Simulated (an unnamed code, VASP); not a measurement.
## SnSe in VASP and in the unnamed code

```
Sn Se
1.0
     0.00000    3.12220    3.12220
     3.12220    0.00000    3.12220
     3.12220    3.12220    0.00000
Sn Se
1 1
Direct
  0.00000 0.00000 0.00000
  0.50000 0.50000 0.50000
```

Change from the starting cell: hydrostatic strain +4.0%.

Alike in both runs: task single point; functional HSE06; k mesh 6 × 6 × 6; occupations fermi-dirac, width 0.02 eV; no spin polarisation.

|  | VASP | unnamed code |
| --- | --- | --- |
| version | VASP 6.6.1 | unnamed code |
| potentials or method | VASP PAW PBE potentials, release 64 (Sn_d, Se) | plane waves, PAW |
| plane-wave cutoff (eV) | 400 | 420 |
| valence electrons in the cell | 20 | 30 |

|  | VASP | unnamed code | unnamed code less VASP |
| --- | --- | --- | --- |
| pressure (GPa) | -4.7 | -4.6 | +0.08 |

VASP's potentials hold 20 valence electrons a cell and the unnamed code's 30, so a difference there can come from the potentials and not from the codes. The unnamed code's warnings: stress exchange threshold loose, stress scf threshold loose.

Time and hardware:

|  | VASP | unnamed code |
| --- | --- | --- |
| wall time | not given | 38 s |
| run on | 1 core | 2 threads |
| processor | Intel Xeon 8259CL | AMD EPYC 7R13 (Zen 3) |
| GPUs | none | 1 NVIDIA H100 GPU |
| launch command | `mpirun -np 1 vasp_std > vasp.out` | not recorded |

Each run was timed once on a shared host, so it is rough. A run may also have computed things that aren't shown. The unnamed code was a development build. These times show the scale of the cost.
